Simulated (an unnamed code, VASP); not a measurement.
SnS2: VASP beside the unnamed code

INCAR

```
PREC = Accurate
ENCUT = 500
EDIFF = 1E-6
ISMEAR = 0
SIGMA = 0.01
LREAL = F
LASPH = T
NELM = 120
ALGO = Normal
ISIF = 2
LWAVE = F
LCHARG = F
GGA = PS
NBANDS = 20
GGA_COMPAT = F
```

Contents of KPOINTS:

```
regular mesh
0
Gamma
  6 6 4
```

POSCAR

```
SnS2
1.0
    3.6986663424      0.0000000000      0.0000000000
   -1.8493331712      3.2031390082      0.0000000000
    0.0000000000      0.0000000000      5.9642138218
Sn S
1 2
Direct
    0.0000000000      0.0000000000      0.0000000000
    0.3333333333      0.6666666667      0.2500000000
    0.6666666667      0.3333333333      0.7500000000
```

Input for the unnamed code:

```yaml
crystal:
  lattice:
    - [3.698666342449252, 0.0, 0.0]
    - [-1.849333171224626, 3.203139008240276, 0.0]
    - [0.0, 0.0, 5.964213821789561]
  atoms:
    - { symbol: Sn, position: [0.0, 0.0, 0.0] }
    - { symbol: S, position: [0.3333333333333333, 0.6666666666666666, 0.25] }
    - { symbol: S, position: [0.6666666666666666, 0.3333333333333333, 0.75] }
basis:
  ecutwfc: 500.0
kpoints:
  mp_grid:
    grid: [6, 6, 4]
hamiltonian:
  xc: pbesol
  pseudopotentials:
    kind: paw
scf:
  occupations:
    method: fixed
output:
  stress: true
```

Alike in both runs: task single point; functional PBEsol; k mesh 6 × 6 × 4; no spin polarisation.

|  | VASP | unnamed code |
| --- | --- | --- |
| version | VASP 6.6.1 | unnamed code |
| potentials or method | VASP PAW PBE potentials, release 64 (Sn_d, S), cutoff 500 eV | plane waves, PAW |
| occupations | gaussian, width 0.01 eV | fixed |
| valence electrons in the cell | 26 | 26 |

|  | VASP | unnamed code | unnamed code less VASP |
| --- | --- | --- | --- |
| pressure (GPa) | -2.6 | -2.6 | +0.04 |
| traceless stress, the component that is largest in VASP (GPa) | 0.29 | 0.27 | -0.019 |

VASP's potentials were made for PBE, not for PBEsol.
